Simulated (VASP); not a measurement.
A run of VASP 6.6.1:

Contents of POSCAR:

```
MgO
1.0
    0.0000000000      2.1037661545      2.1037661545
    2.1037661545      0.0000000000      2.1037661545
    2.1037661545      2.1037661545      0.0000000000
Mg O
1 1
Direct
    0.0000000000      0.0000000000      0.0000000000
    0.5000000000      0.5000000000      0.5000000000
```

The input INCAR.step1:

```
SYSTEM = MgO
PREC = Accurate
ENCUT = 660
ISMEAR = 0
SIGMA = 0.02
LREAL = .False.
LASPH = .True.
NELM = 120
NBANDS = 11
GGA = PE
ALGO = Normal
EDIFF = 1E-5
LWAVE = .True.
LCHARG = .False.
GGA_COMPAT = .False.
```

The input INCAR.step2:

```
SYSTEM = MgO
PREC = Accurate
ENCUT = 660
EDIFF = 1E-6
ISMEAR = 0
SIGMA = 0.02
LREAL = .False.
LASPH = .True.
NELM = 120
ALGO = Normal
ISIF = 2
LWAVE = .False.
LCHARG = .False.
METAGGA = R2SCAN
LMIXTAU = .True.
NBANDS = 11
ISTART = 1
GGA_COMPAT = .False.
```

File KPOINTS:

```
regular mesh
0
Gamma
  8 8 8
  0 0 0
```

Potentials or basis: VASP PAW PBE potentials, release 64 (Mg, O).

Launch:

```console
$ cat potpaw_PBE.64/Mg/POTCAR potpaw_PBE.64/O/POTCAR > POTCAR
$ cp INCAR.step1 INCAR
$ mpirun -np 1 vasp_std > vasp.out
$ cp INCAR.step2 INCAR
$ mpirun -np 1 vasp_std > vasp.out
```

Hardware: 1 thread of Intel Xeon 8481C (shared host).

**Question.** How long does it take, and how much memory?

**Answer.** Run time: 34 s on 1 thread of Intel Xeon 8481C, on a shared host, peak memory 0.17 GiB. Counts: k points 29.
